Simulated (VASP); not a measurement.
TiAu: vibrations by perturbation theory with LDA

TiAu:

```
Ti Au
1.0
     3.17360    0.00000    0.00000
     0.00000    3.17360    0.00000
     0.00000    0.00000    3.17360
Ti Au
1 1
Direct
  0.50000 0.50000 0.50000
  0.00000 0.00000 0.00000
```

- Program: VASP 6.6.1
- Task: vibrations by perturbation theory
- Functional: LDA
- Potentials or basis: VASP PAW LDA potentials, release 64 (Ti_sv, Au)
- Cutoff: 520 eV
- k mesh: 14 × 14 × 14
- Occupations: fermi-dirac, width 0.15 eV
- Spin: no spin polarisation
- Dipole correction: no
- Further INCAR settings: ALGO = Normal; EDIFF = 1e-08; IBRION = 8; NSW = 1

```yaml
Highest_phonon_frequency_at_Γ: 159 cm⁻¹
```

Phonon frequencies in cm⁻¹ (negative: imaginary):
```
              q point        frequencies
(0.000, 0.000, 0.000)  0 0 0 159 159 159
```

It took 2.8 min on 1 thread of Intel(R) Xeon(R) 6975P-C (Granite Rapids) (shared host), peak memory 0.41 GiB.

Caveat: the cell stands under pressure or tension, which shifts response properties.
